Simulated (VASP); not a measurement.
# Cr (Im-3m) in VASP: further runs

Cr is run at these levels: revPBE; tasks: single point, relaxation of cell and atoms.

Everything below comes from runs of VASP 6.6.1. Logs are shortened: lines on timing, memory, paths and dates and some standing lists are left out, and cuts for length are marked.

## 1. The cell of the first run

Symmetry: Im-3m, No. 229, cubic system. The conventional cell has a = 2.863 Å, b = 2.863 Å, c = 2.863 Å, α = 90.00°, β = 90.00°, γ = 90.00°. Cr (site symmetry m-3m) has 14 Cr at 2.48 to 2.86 Å within 3.3 Å.

## 2. Single point, revPBE

Contents of INCAR:

```
SYSTEM = Cr
PREC     = Accurate       ! precision mode
ENCUT    = 520            ! plane-wave cutoff, eV
EDIFF    = 1E-7           ! SCF threshold, eV
ISMEAR   = -1             ! smearing method
SIGMA    = 0.1            ! smearing width, eV
LREAL    = .FALSE.        ! projectors in reciprocal space
LASPH    = .TRUE.         ! aspherical terms in the spheres
NELM     = 60             ! most SCF steps
ALGO     = Normal         ! electronic algorithm
ISIF     = 2              ! what is computed and relaxed
LWAVE    = .FALSE.        ! write WAVECAR
LCHARG   = .FALSE.        ! write CHGCAR
GGA      = RE             ! functional
NBANDS   = 12             ! bands
```

Contents of KPOINTS:

```
Automatic mesh
0
G
  8 8 8
  0 0 0
```

Contents of POSCAR:

```
Cr
1.0
   -1.4313465391      1.4313465391      1.4313465391
    1.4313465391     -1.4313465391      1.4313465391
    1.4313465391      1.4313465391     -1.4313465391
Cr
1
Direct
    0.0000000000      0.0000000000      0.0000000000
```

Potentials or basis: VASP PAW PBE potentials, release 64 (Cr_pv).

The run is started by

```
$ cat potpaw_PBE.64/Cr_pv/POTCAR > POTCAR
$ mpirun -np 1 vasp_std > vasp.out
```

OUTCAR:

```text
SYSTEM = Cr
   PREC = Accurate
   ENCUT = 520
   EDIFF = 1E-7
   ISMEAR = -1
   LREAL = .FALSE.
   LASPH = .TRUE.
   NELM = 60
   ISIF = 2
   GGA = RE

 ion  position               nearest neighbor table
   1  0.000  0.000  0.000-

  LATTYP: Found a body centered cubic cell.
 ALAT       =     2.8626930782

  Lattice vectors:

 A1 = (  -1.4313465391,   1.4313465391,   1.4313465391)
 A2 = (   1.4313465391,  -1.4313465391,   1.4313465391)
 A3 = (   1.4313465391,   1.4313465391,  -1.4313465391)

Analysis of symmetry for initial positions (statically):
=====================================================================
 Subroutine PRICEL returns:
 Original cell was already a primitive cell.

 Routine SETGRP: Setting up the symmetry group for a
 body centered cubic supercell.

 Subroutine GETGRP returns: Found 48 space group operations
 (whereof 48 operations were pure point group operations)
 out of a pool of 48 trial point group operations.

The static configuration has the point symmetry O_h .

Analysis of symmetry for dynamics (positions and initial velocities):
=====================================================================
 Subroutine PRICEL returns:
 Original cell was already a primitive cell.

 Routine SETGRP: Setting up the symmetry group for a
 body centered cubic supercell.

 Subroutine GETGRP returns: Found 48 space group operations
 (whereof 48 operations were pure point group operations)
 out of a pool of 48 trial point group operations.

The dynamic configuration has the point symmetry O_h .

 Subroutine INISYM returns: Found 48 space group operations
 (whereof 48 operations are pure point group operations),
 and found     1 'primitive' translations

----------------------------------------------------------------------------------------

                                     Primitive cell

  volume of cell :      11.7299

  direct lattice vectors                    reciprocal lattice vectors
    -1.431346539  1.431346539  1.431346539     0.000000000  0.349321416  0.349321416
     1.431346539 -1.431346539  1.431346539     0.349321416  0.000000000  0.349321416
     1.431346539  1.431346539 -1.431346539     0.349321416  0.349321416  0.000000000

  length of vectors
     2.479164929  2.479164929  2.479164929     0.494015084  0.494015084  0.494015084

  position of ions in fractional coordinates (direct lattice)
     0.000000000  0.000000000  0.000000000

  ion indices of the primitive-cell ions
   primitive index   ion index
                 1           1

----------------------------------------------------------------------------------------

 KPOINTS: Automatic mesh

Automatic generation of k-mesh.
 Grid dimensions read from file:
 generate k-points for:    8    8    8

 Generating k-lattice:

  Cartesian coordinates                     Fractional coordinates (reciprocal lattice)
     0.000000000  0.043665177  0.043665177     0.125000000  0.000000000  0.000000000
     0.043665177  0.000000000  0.043665177     0.000000000  0.125000000  0.000000000
     0.043665177  0.043665177  0.000000000     0.000000000  0.000000000  0.125000000

  Length of vectors
     0.061751886  0.061751886  0.061751886

  Shift w.r.t. Gamma in fractional coordinates (k-lattice)
     0.000000000  0.000000000  0.000000000

 Subroutine IBZKPT returns following result:
 ===========================================

 Found     29 irreducible k-points:

 Following reciprocal coordinates:
            Coordinates               Weight
  0.000000  0.000000  0.000000      1.000000
  0.125000  0.000000  0.000000     12.000000
  0.250000  0.000000  0.000000     12.000000
  0.375000  0.000000  0.000000     12.000000
  0.500000  0.000000  0.000000      6.000000
  0.125000  0.125000  0.000000     24.000000
[... 16 lines left out ...]
 -0.250000  0.250000  0.250000      6.000000
 -0.375000  0.375000  0.250000     24.000000
 [... further k-points ...]
   k-points           NKPTS =     29   k-points in BZ     NKDIM =     29   number of bands    NBANDS=     12
   number of dos      NEDOS =    301   number of ions     NIONS =      1
   total plane-waves  NPLWV =   5832
   dimension x,y,z NGX =    18 NGY =   18 NGZ =   18
   dimension x,y,z NGXF=    36 NGYF=   36 NGZF=   36
   ions per type =               1
   NGX,Y,Z   is equivalent  to a cutoff of  12.07, 12.07, 12.07 a.u.
   NGXF,Y,Z  is equivalent  to a cutoff of  24.14, 24.14, 24.14 a.u.
 SYSTEM =  Cr
   PREC   = accura    normal or accurate (medium, high low for compatibility)
   ISTART =      0    job   : 0-new  1-cont  2-samecut
   ICHARG =      2    charge: 1-file 2-atom 10-const
   ISPIN  =      1    spin polarized calculation?
   LNONCOLLINEAR =      F non collinear calculations
   LSORBIT =      F    spin-orbit coupling
   LASPH  =      T    aspherical Exc in radial PAW
   ENCUT  =  520.0 eV  38.22 Ry    6.18 a.u.   4.61  4.61  4.61*2*pi/ulx,y,z
   NELM   =     60;   NELMIN=  2; NELMDL= -5     # of ELM steps
   EDIFF  = 0.1E-06   stopping-criterion for ELM
   LREAL  =      F    real-space projection
   EDIFFG = 0.1E-05   stopping-criterion for IOM
   NSW    =      0    number of steps for IOM
   IBRION =     -1    ionic relax: 0-MD 1-quasi-New 2-CG
   NFREE  =      0    steps in history (QN), initial steepest desc. (CG)
   ISIF   =      2    stress and relaxation
   ISYM   =      2    0-nonsym 1-usesym 2-fastsym
   POTIM  = 0.5000    time-step for ionic-motion
   TEBEG  =    0.0;   TEEND  =   0.0 temperature during run
   PSTRESS=    0.0 pullay stress
   NELECT =      12.0000    total number of electrons
   NUPDOWN=      -1.0000    fix difference up-down
   EMIN   =  10.00;   EMAX   =-10.00  energy-range for DOS
   EFERMI =   0.00;   METHOD = LEGACY
   ISMEAR =    -1;   SIGMA  =   0.10  broadening in eV -4-tet -1-fermi 0-gaus
   EFERMI_NEDOS =   21; number of points for ismear=-14 and -15
   IALGO  =     38    algorithm
   IMIX   =      4    mixing-type and parameters
     AMIX     =   0.40;   BMIX     =  1.00
     AMIX_MAG =   1.60;   BMIX_MAG =  1.00
  volume/ion in A,a.u.               =      11.73        79.16
  Fermi-wavevector in a.u.,A,eV,Ry     =   1.649569  3.117233 37.022507  2.721078
  Thomas-Fermi vector in A             =   2.738666
   LORBIT       =      0    0 simple, 1 ext, 2 COOP (PROOUT), +10 PAW based schemes
   GGA     = RE    functional components
   LHFCALC =     F    Hartree Fock is set to
   AEXX    =    0.0000 exact exchange contribution
   IVDW    =     0    specifies the selected vdW correction
   LEPSILON=     F    determine dielectric tensor
   LRPA    =     F    only Hartree local field effects (RPA)
 non-spin polarized calculation
  energy-cutoff  :      520.00
  volume of cell :       11.73
 maximum number of plane-waves:       325
   NGX =  9   NGY =  9   NGZ =  9

 number of electron      11.9999985 magnetization

 Free energy of the ion-electron system (eV)
  ---------------------------------------------------
  ext. energy  EPLUGINS =         0.00000000
  ---------------------------------------------------
  free energy    TOTEN  =        -9.10711258 eV

  energy without entropy =       -9.08656170  energy(sigma->0) =       -9.09683714

 E-fermi :  10.6970     XC(G=0): -13.5032

 val. band max:       10.4789735426   @ k =  -0.3750   0.5000   0.2500
 cond. band min:      10.8375514957   @ k =  -0.2500   0.2500   0.1250
 fundamental gap:      0.3585779531
 Fermi energy:        10.6970336607

 k-point     1 :       0.0000    0.0000    0.0000
  band No.  band energies     occupation
      1     -31.9879      2.00000
      2     -31.9879      2.00000
      3     -31.9879      2.00000
      4       3.0277      2.00000
      5       9.9265      1.99910
      6       9.9265      1.99910
      7       9.9265      1.99910
      8      11.9487      0.00001
      9      11.9487      0.00001
     10      17.9321      0.00000
     11      33.0064      0.00000
     12      33.0064      0.00000

 k-point     2 :       0.1250    0.0000    0.0000
  band No.  band energies     occupation
      1     -32.1198      2.00000
      2     -32.0286      2.00000
      3     -31.9886      2.00000
      4       3.6864      2.00000
      5       9.6811      1.99992
      6       9.8614      1.99953
      7      10.3707      1.92632
      8      11.7185      0.00007
      9      11.9694      0.00001
     10      17.9320      0.00000
     11      31.4121      0.00000
     12      32.6297      0.00000

 k-point     3 :       0.2500    0.0000    0.0000
  band No.  band energies     occupation
      1     -32.4309      2.00000
      2     -32.1260      2.00000
      3     -31.9905      2.00000
      4       5.3102      2.00000
      5       9.1264      2.00000
      6       9.6180      1.99996
      7      11.5449      0.00042
      8      11.6240      0.00019
      9      12.0560      0.00000
     10      17.9309      0.00000
     11      27.4499      0.00000
     12      30.6931      0.00000
[... 286 lines left out ...]
 k-point    23 :      -0.2500    0.2500    0.2500
  band No.  band energies     occupation
      1     -32.4480      2.00000
      2     -32.2769      2.00000
      3     -32.2769      2.00000
      4       6.8983      2.00000
      5       9.0739      2.00000
      6      10.4180      1.88430
      7      10.4180      1.88430
      8      11.4775      0.00082
      9      13.3062      0.00000
     10      17.9312      0.00000
     11      28.6544      0.00000
     12      29.0996      0.00000

 k-point    24 :      -0.3750    0.3750    0.2500
  band No.  band energies     occupation
      1     -32.6284      2.00000
      2     -32.3818      2.00000
      3     -32.3028      2.00000
      4       7.4974      2.00000
      5       8.1742      2.00000
      6      10.4314      1.86884
      7      11.0401      0.06268
      8      12.6566      0.00000
      9      15.0374      0.00000
     10      17.9310      0.00000
     11      24.0874      0.00000
     12      26.7073      0.00000

 [... further k-points ...]

------------------------ aborting loop because EDIFF is reached ----------------------------------------

  FORCE on cell =-STRESS in cart. coord.  units (eV):
  Direction    XX          YY          ZZ          XY          YZ          ZX
  --------------------------------------------------------------------------------------
  -------------------------------------------------------------------------------------
  Total        0.0001309      0.0001309      0.0001309      0.0000000      0.0000000     -0.0000000
  in kB        0.0178789      0.0178789      0.0178789      0.0000000      0.0000000     -0.0000000
  external PRESSURE =       0.0178789 kB  Pullay stress =       0.0000000 kB

 VOLUME and BASIS-vectors are now :
 -----------------------------------------------------------------------------
  energy-cutoff  :      520.00
  volume of cell :       11.73
      direct lattice vectors                 reciprocal lattice vectors
    -1.431346539  1.431346539  1.431346539     0.000000000  0.349321416  0.349321416
     1.431346539 -1.431346539  1.431346539     0.349321416  0.000000000  0.349321416
     1.431346539  1.431346539 -1.431346539     0.349321416  0.349321416  0.000000000

 POSITION                                       TOTAL-FORCE (eV/Angst)
 -----------------------------------------------------------------------------------
      0.00000      0.00000      0.00000        -0.000000      0.000000     -0.000000
 -----------------------------------------------------------------------------------
    total drift:                                0.000000     -0.000000      0.000000

  FREE ENERGIE OF THE ION-ELECTRON SYSTEM (eV)
  ---------------------------------------------------
  free  energy   TOTEN  =        -9.1071125785 eV

  energy  without entropy=       -9.0865616995  energy(sigma->0) =       -9.09683714
```

Run time: 5.8 s. Hardware: 1 thread of AMD EPYC 7R43 (Zen 3), shared host; peak memory 0.08 GiB.

What came out:

* Free energy: -9.1071 eV
* Pressure: 0.0 GPa
* Band gap on the k mesh: zero (band 6 reaches 13.20 eV, above the bottom of band 7 at 9.93 eV)

Levels at points of the mesh, in eV from the Fermi level:
| k point | band 2 | band 3 | band 4 | band 5 | band 6 | band 7 | band 8 | band 9 | band 10 | band 11 |
| --- | --- | --- | --- | --- | --- | --- | --- | --- | --- | --- |
| (0.00, 0.00, 0.00) | -42.68 | -42.68 | -7.67 | -0.77 | -0.77 | -0.77 | 1.25 | 1.25 | 7.24 | 22.31 |
| (0.50, 0.00, 0.00) | -42.96 | -42.69 | -4.22 | -2.28 | 1.20 | 1.24 | 1.58 | 2.88 | 7.22 | 9.87 |
| (0.50, 0.50, 0.50) | -43.28 | -43.28 | -4.08 | -4.08 | 2.50 | 2.50 | 2.50 | 7.23 | 10.61 | 10.61 |

Caveat: the k points lie up to 0.39 Å⁻¹ apart; the PAW data sets were made with another functional, which shifts forces and pressure a little; the run has no spin polarisation. Spin polarisation is off, so any magnetic state and its effect on volume and gap are missing.

## 3. Single point, revPBE

Contents of INCAR:

```
SYSTEM = Cr
  PREC = Accurate
  ENCUT = 520
  EDIFF = 1E-6
  ISMEAR = -1
  SIGMA = 0.1
  LREAL = .FALSE.
  LASPH = .TRUE.
  NELM = 80
  ALGO = Normal
  ISIF = 2
  LWAVE = .FALSE.
  LCHARG = .FALSE.
  GGA = RE
  NBANDS = 12
```

Contents of KPOINTS:

```
regular mesh
0
G
  15 15 15
  0 0 0
```

Contents of POSCAR:

```
Cr
1.0
   -1.4313465308      1.4313465308      1.4313465308
    1.4313465308     -1.4313465308      1.4313465308
    1.4313465308      1.4313465308     -1.4313465308
Cr
1
Direct
    0.0000000000      0.0000000000      0.0000000000
```

Potentials or basis: VASP PAW PBE potentials, release 64 (Cr_pv).

The run is started by

```
$ cat potpaw_PBE.64/Cr_pv/POTCAR > POTCAR
$ mpirun -np 1 vasp_std > vasp.out
```

Run time: 5.6 s. Hardware: 1 thread of Intel Xeon 6975P-C (Granite Rapids), shared host; peak memory 0.13 GiB.

The run converged. Its results:

```yaml
Free_energy: -9.1104 eV
Pressure: -0.4 GPa
Band_gap_on_the_k_mesh: zero (band 6 reaches 13.10 eV, above the bottom of band 7 at 9.95 eV)
```

Levels at points of the mesh, in eV from the Fermi level:
```
           k point  band 4  band 5  band 6  band 7  band 8  band 9
(0.00, 0.00, 0.00)   -7.80   -0.88   -0.88   -0.88    1.15    1.15
```

Caveat: the PAW data sets were made with another functional, which shifts forces and pressure a little; the run has no spin polarisation.

[end of part 1 of 2]
